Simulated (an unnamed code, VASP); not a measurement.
MnHg in VASP and in the unnamed code

```
Mn Hg
1.0
     3.31500    3.31500    0.00000
     3.31500    0.00000    3.31500
     3.31500    0.00000   -3.31500
Mn Hg
2 2
Direct
  0.50000 0.25000 0.75000
  0.50000 0.75000 0.25000
  0.00000 0.00000 0.00000
  0.00000 0.50000 0.50000
```

Alike in both runs: task single point; functional PBE; k mesh 9 × 9 × 9; occupations fermi-dirac, width 0.1 eV; collinear spin.

|  | VASP | unnamed code |
| --- | --- | --- |
| version | VASP 6.6.1 | unnamed code |
| potentials or method | VASP PAW PBE potentials, release 64 (Mn_pv, Hg) | PAW with the unnamed code's default frozen-core files, scalar-relativistic |
| plane-wave cutoff (eV) | 520 | 420 |
| valence electrons in the cell | 50 | 70 |

VASP gave:

| Item | Value |
| --- | --- |
| pressure (GPa) | 0.7 |
| net moment per atom (μB) | 1.94 |
| size of the moment on the site where the two differ most (μB) | 3.80 |

Q: Which values does the unnamed code return?

A: Pressure (GPa): 0.2; net moment per atom (μB): 1.93; size of the moment on the site where the two differ most (μB): 3.85.

Site moments also hang on the region over which each program counts them. VASP's potentials hold 50 valence electrons a cell and the unnamed code's 70, so a difference there can come from the potentials and not from the codes.

Spin-orbit coupling is off throughout.

Time and hardware:

- unnamed code: 3.9 s of wall time on 2 threads of an Intel Xeon 6975P-C (Granite Rapids), started by `dft run input.yaml --threads 2 --pin off --max-ram 6144MiB --backend cpu --events-out ev --progress --plain --runs-dir out`.

Each run was timed once on a host shared with other jobs, which can slow it. A run may also have computed things that aren't shown. The unnamed code was a development build.
